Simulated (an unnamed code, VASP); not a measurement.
This is a calculation of GaAs for VASP 6.6.1.

POSCAR

```
GaAs
1.0
    0.0000000000      2.8268500000      2.8268500000
    2.8268500000      0.0000000000      2.8268500000
    2.8268500000      2.8268500000      0.0000000000
As Ga
1 1
Direct
    0.7500000000      0.7500000000      0.7500000000
    0.0000000000      0.0000000000      0.0000000000
```

File INCAR.step1:

```
SYSTEM = GaAs
PREC     = Accurate       ! precision mode
ENCUT    = 510            ! plane-wave cutoff, eV
EDIFF    = 1E-5           ! SCF threshold, eV
ISMEAR   = -1             ! smearing method
SIGMA    = 0.05           ! smearing width, eV
LREAL    = .False.        ! projectors in reciprocal space
LASPH    = .True.         ! aspherical terms in the spheres
NELM     = 120            ! most SCF steps
ALGO     = Normal         ! electronic algorithm
LWAVE    = .True.         ! write WAVECAR
LCHARG   = .False.        ! write CHGCAR
GGA      = PE             ! functional
NBANDS   = 21             ! bands
GGA_COMPAT= .False.      
IBRION   = 2              ! ionic algorithm
ISIF     = 3              ! what is computed and relaxed
EDIFFG   = -0.005         ! ionic threshold
NELMIN   = 4            
NSW      = 100            ! ionic steps
```

The input INCAR.step2:

```
SYSTEM = GaAs
PREC     = Accurate       ! precision mode
ENCUT    = 510            ! plane-wave cutoff, eV
EDIFF    = 1E-7           ! SCF threshold, eV
ISMEAR   = -1             ! smearing method
SIGMA    = 0.05           ! smearing width, eV
LREAL    = .False.        ! projectors in reciprocal space
LASPH    = .True.         ! aspherical terms in the spheres
NELM     = 120            ! most SCF steps
ALGO     = Normal         ! electronic algorithm
ISIF     = 3              ! what is computed and relaxed
LWAVE    = .False.        ! write WAVECAR
LCHARG   = .False.        ! write CHGCAR
GGA      = PE             ! functional
LHFCALC  = .True.         ! exact exchange
AEXX     = 1.0            ! exact-exchange fraction
ALDAC    = 0.0          
AGGAC    = 0.0          
PRECFOCK = Normal       
IBRION   = 2              ! ionic algorithm
NSW      = 60             ! ionic steps
EDIFFG   = -0.01          ! ionic threshold
ISTART   = 1            
GGA_COMPAT= .False.      
NELMIN   = 4
```

KPOINTS

```
regular mesh
0
Gamma
  4 4 4
  0 0 0
```

Potentials or basis: VASP PAW PBE potentials, release 64 (As_d, Ga_d).

Run with:

```sh
$ cat potpaw_PBE.64/As_d/POTCAR potpaw_PBE.64/Ga_d/POTCAR > POTCAR
$ cp INCAR.step1 INCAR
$ mpirun -np 1 vasp_std > vasp.out
$ cp INCAR.step2 INCAR
$ mpirun -np 1 vasp_std > vasp.out
```

Set up the same calculation for the unnamed code. Potentials there: unnamed-code PAW.

As run (the cutoff follows the program's own potentials):

Contents of input.yaml:

```yaml
crystal:
  lattice:
    - [0.0, 2.82685, 2.82685]
    - [2.82685, 0.0, 2.82685]
    - [2.82685, 2.82685, 0.0]
  atoms:
    - { symbol: As, position: [0.75, 0.75, 0.75] }
    - { symbol: Ga, position: [0.0, 0.0, 0.0] }
hamiltonian:
  xc: hf
  pseudopotentials: { kind: paw }
kpoints:
  mp_grid: { grid: [4, 4, 4] }
scf:
  occupations: { method: fermi_dirac, width: 0.05 }
output:
  forces: true
  stress: true
relax:
  f_tol: 0.01
  max_steps: 40
  cell: { stress_tol: 0.05 }
```

Potentials or basis: unnamed-code PAW.

Run with:

```bash
$ dft run input.yaml --threads 2 --pin off --max-ram 5632MiB --backend cpu --events-out ev --progress --plain --runs-dir out
```

Both were run:

|  | VASP | unnamed code | unnamed code less VASP |
| --- | --- | --- | --- |
| gap on the k mesh at the Fermi level, each at its own relaxed structure (eV) | 7.23 | 7.09 | -0.138 |
| relaxed volume (Å³/atom) | 23.77 | 23.91 | +0.140 |
| relaxed length of the cell vector where the two differ most in proportion (Å) | 4.066 | 4.074 | +0.0080 |

VASP's potentials were made for PBE, not for HF.

The k mesh is coarse, so the values compare programs but aren't converged. Noted on the unnamed code's run: the plane-wave basis is chosen anew once the cell has moved, so the energies of steps on either side of that aren't comparable.

Time and hardware:

- unnamed code: 137 s of wall time on 2 threads of an Intel Xeon at 2.5 GHz (Skylake/Cascade Lake), started by `dft run input.yaml --threads 2 --pin off --max-ram 5632MiB --backend cpu --events-out ev --progress --plain --runs-dir out`.

Each time is that of a single run on a host shared with other jobs, which can slow it. The unnamed code's time covers its whole relaxation, of 4 steps. The unnamed code was a development build.
